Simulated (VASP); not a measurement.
Here is a VASP 6.6.1 calculation.

Contents of INCAR:

```
SYSTEM = Ga3Sb
ALGO = Fast ; EDIFF = 1E-7
ENCUT = 520 ; GGA = PE
ISIF = 2 ; ISMEAR = 0
LASPH = .True. ; LCHARG = .False.
LREAL = .False. ; LWAVE = .False.
NBANDS = 30 ; NELM = 60
PREC = Accurate ; SIGMA = 0.1
```

KPOINTS

```
k-points
0
Gamma
  8 8 10
  0 0 0
```

POSCAR

```
Ga3Sb
1.0
   -2.1663035178      2.2355012328      4.7837803967
    2.1768057997     -2.1594491492      4.7540546699
    2.1316198708      2.1247655022     -4.7492920627
Ga Sb
3 1
Direct
    0.7334914133      0.2470501042      0.4865546657
    0.2783381382      0.7467488515      0.5360117307
    0.5246407021      0.5064318203      0.0430161733
   -0.0078591349      0.0201597797     -0.0046949989
```

Potentials or basis: VASP PAW PBE potentials, release 64 (Ga_d, Sb).

Command:

```console
$ cat potpaw_PBE.64/Ga_d/POTCAR potpaw_PBE.64/Sb/POTCAR > POTCAR
$ mpirun -np 1 vasp_std > vasp.out
```

(1) What does it give for the band gap on the k mesh?

(2) Estimate the largest force.

Results:

(1) zero (bands 22 and 23 overlap by 3.83 eV).

(2) 0.351 eV/Å.

Caveat: spin-orbit coupling is left out, which moves the levels of the heavy elements.

Cost: the PBE single point behind this (4 atoms in its input) took 26 min on one MPI rank of Intel Xeon 8259CL. The host was shared, so the time is rough.
